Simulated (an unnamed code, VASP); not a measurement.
# One calculation of TaW30, two programs

```
W Ta
1.0
     0.00000    6.36841    6.36841
     6.36841    0.00000    6.36841
     6.36841    6.36841    0.00000
W Ta
30 1
Direct
  0.99993 0.99936 0.99990
  0.12371 0.12325 0.12374
  0.24917 0.24865 0.24918
  0.99976 0.99929 0.49978
  0.12377 0.12318 0.62858
  0.25029 0.24976 0.75146
  0.37707 0.37647 0.86789
  0.99980 0.49928 0.99980
  0.12376 0.62804 0.12372
  0.25031 0.75096 0.25026
  0.37702 0.86741 0.37698
  0.99838 0.49983 0.50027
  0.13096 0.62254 0.62305
  0.25129 0.74811 0.74860
  0.37083 0.87546 0.87600
  0.49980 0.99929 0.99973
  0.62861 0.12320 0.12379
  0.75149 0.24976 0.25026
  0.86792 0.37646 0.37704
  0.50037 0.99783 0.50037
  0.62310 0.13035 0.62303
  0.74867 0.25071 0.74866
  0.87602 0.37028 0.87597
  0.50029 0.49985 0.99839
  0.62308 0.62254 0.13092
  0.74864 0.74811 0.25127
  0.87604 0.87545 0.37080
  0.62242 0.62195 0.62246
  0.74960 0.74904 0.74958
  0.87643 0.87588 0.87643
  0.37880 0.37826 0.37880
```

Alike in both runs: functional PBE; k mesh 1 × 1 × 1; occupations methfessel-paxton of order 1, width 0.1 eV; no spin polarisation.

The unnamed code relaxed the structure, and its values are those at the end. VASP's run is a single point on that final structure, the one shown.

|  | VASP | unnamed code |
| --- | --- | --- |
| version | VASP 6.6.1 | unnamed code |
| potentials or method | VASP PAW PBE potentials, release 64 (W_sv, Ta_pv), cutoff 400 eV | plane-wave PAW DFT |
| valence electrons in the cell | 431 | 433 |

|  | VASP | unnamed code | unnamed code less VASP |
| --- | --- | --- | --- |
| rms of the force components (eV/Å) | 0.006 | 0.003 | -0.0023 |

VASP's potentials hold 431 valence electrons a cell and the unnamed code's 433, so a difference there can come from the potentials and not from the codes.

Spin-orbit coupling is off throughout.

Run times:

- unnamed code: 3.6 s of wall time on 8 threads of an Intel Xeon 6975P-C (Granite Rapids), started by `dft run input.yaml --threads 8 --pin off --max-ram 18841MiB --backend cpu --events-out ev --progress --plain --runs-dir out`.

Each time is that of a single run on a host shared with other jobs, which can slow it. The unnamed code's time covers its whole relaxation, of 5 steps. The unnamed code was a development build. These times show the scale of the cost.
